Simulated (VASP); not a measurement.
Wanted: the native input for a VASP 6.6.1 run.

```
Task                   : single point
Functional             : PBE
Dispersion             : D3(BJ)
Potentials or basis    : VASP PAW PBE potentials, release 64 (S, Pt)
Cutoff                 : 520 eV
k mesh                 : 9 × 9 × 1
Occupations            : gaussian, width 0.02 eV
Spin                   : no spin polarisation
Dipole correction      : yes
Further INCAR settings : ALGO = Normal; EDIFF = 1e-06; NBANDS = 18
```

The structure of PtS2 lies in POSCAR:

```
PtS2
1.0
    3.6830000000      0.0000000000      0.0000000000
   -1.8415000000      3.1895715621      0.0000000000
    0.0000000000      0.0000000000     30.8254864268
S Pt
2 1
Direct
    0.6666666667      0.3333333333      0.4583137154
    0.3333333333      0.6666666667      0.5416862846
    0.0000000000      0.0000000000      0.5000000000
```

These files were run (other wordings do the same):

INCAR

```
SYSTEM = PtS2
ALGO = Normal ; DIPOL = 0.5 0.5 0.500
EDIFF = 1E-6 ; ENCUT = 520
GGA = PE ; IDIPOL = 3
ISIF = 2 ; ISMEAR = 0
IVDW = 12 ; LASPH = .TRUE.
LCHARG = .TRUE. ; LDIPOL = .TRUE.
LELF = .TRUE. ; LREAL = .FALSE.
LVACPOTAV = .TRUE. ; LVHAR = .TRUE.
LWAVE = .FALSE. ; NBANDS = 18
NELM = 100 ; PREC = Accurate
SIGMA = 0.02
```

KPOINTS

```
k-points
0
G
  9 9 1
  0 0 0
```

Potentials or basis: VASP PAW PBE potentials, release 64 (S, Pt).

Command:

```bash
$ cat potpaw_PBE.64/S/POTCAR potpaw_PBE.64/Pt/POTCAR > POTCAR
$ mpirun -np 1 vasp_std > vasp.out
```

It gave:

| Quantity | Value |
| --- | --- |
| Largest force | 1.299 eV/Å |
| Band gap on the k mesh | 1.63 eV (least direct gap 1.69 eV) |
| Dispersion energy per atom | -0.252 eV |
| Ionisation potential of the upper face | 6.44 eV |

Caveat: spin-orbit coupling is left out, which moves the levels of the heavy elements.

Wall time 92 s on 1 thread of Intel(R) Xeon(R) Platinum 8559C (Emerald Rapids) (shared host), peak memory 0.47 GiB.
